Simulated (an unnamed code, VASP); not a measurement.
Two plane-wave programs on Si4Ni2Cl

INCAR

```
SYSTEM = Si4Ni2Cl
ALGO = Fast ; DIPOL = 0.5 0.5 0.322
EDIFF = 1E-6 ; ENCUT = 520
GGA = PE ; IDIPOL = 3
ISIF = 2 ; ISMEAR = 0
IVDW = 12 ; LASPH = .True.
LCHARG = .True. ; LDIPOL = .True.
LELF = .True. ; LREAL = .False.
LVACPOTAV = .True. ; LVHAR = .True.
LWAVE = .False. ; NBANDS = 30
NELM = 80 ; PREC = Accurate
SIGMA = 0.1
```

Contents of KPOINTS:

```
k-points
0
Gamma
  9 9 1
  0 0 0
```

Contents of POSCAR:

```
Si4Ni2Cl
1.0
    3.8050033461      0.0000000000      0.0000000000
   -1.9025016731      3.2952295592      0.0000000000
    0.0000000000      0.0000000000     21.9577178808
Si Ni Cl
4 2 1
Direct
    0.0000000000      0.0000000000      0.1821682937
    0.3333333333      0.6666666667      0.2529127180
    0.6666666667      0.3333333333      0.3239192411
    0.0000000000      0.0000000000      0.3897362161
    0.6666666667      0.3333333333      0.2175405058
    0.3333333333      0.6666666667      0.3579573807
    0.0000000000      0.5000000000      0.5309166437
```

Input for the unnamed code:

```yaml
crystal:
  lattice:
    - [3.80500335, 0.0, 0.0]
    - [-1.902501675, 3.2952295626, 0.0]
    - [0.0, 0.0, 21.957717938]
  atoms:
    - { symbol: Si, position: [0.0, 0.0, 0.1821682932] }
    - { symbol: Ni, position: [0.6666666667, 0.3333333333, 0.2175405053] }
    - { symbol: Si, position: [0.3333333333, 0.6666666667, 0.2529127174] }
    - { symbol: Si, position: [0.6666666667, 0.3333333333, 0.3239192436] }
    - { symbol: Ni, position: [0.3333333333, 0.6666666667, 0.3579573843] }
    - { symbol: Si, position: [0.0, 0.0, 0.3897362177] }
    - { symbol: Cl, position: [0.0, 0.5, 0.5309166449] }
basis:
  ecutwfc: 420
kpoints:
  mp_grid: { grid: [9, 9, 1] }
hamiltonian:
  xc: pbe
  pseudopotentials: { kind: paw, paw: { folder: soft_1 } }
  dispersion: d3bj
scf:
  occupations: { method: gaussian, width: 0.1 }
output:
  forces: true
  eigenvalues: true
efield:
  axis: 3
  dipole_correction: true
  ramp_width: 0.04
```

Alike in both runs: task single point; functional PBE; dispersion D3(BJ); k mesh 9 × 9 × 1; occupations gaussian, width 0.1 eV; no spin polarisation.

```csv
,VASP,unnamed code
version,VASP 6.6.1,unnamed code
potentials or method,"VASP PAW PBE potentials, release 64 (Si, Ni, Cl)","scalar-relativistic, plane waves, PAW"
plane-wave cutoff (eV),520,420
valence electrons in the cell,43,59
```

```tsv
	VASP	unnamed code	unnamed code less VASP
gap on the k mesh at the Fermi level (eV)	none	none	-
rms of the force components (eV/Å)	0.338	0.339	+0.0008
work function, face that differs most (eV)	4.46	4.44	-0.011
```

A gap of «none» marks a metal or a gap that the smearing closes. VASP's potentials hold 43 valence electrons a cell and the unnamed code's 59, so a difference there can come from the potentials and not from the codes.

Time and hardware:

- unnamed code: 36 s of wall time on 1 thread of an Arm Neoverse V1, started by `dft run input.yaml --threads 1 --pin off --max-ram 3072MiB --backend cpu --events-out ev --progress --plain --runs-dir out`.

Each run was timed once on a host shared with other jobs, which can slow it. A run may also have computed things that aren't shown. The unnamed code was a development build. These times show the scale of the cost.
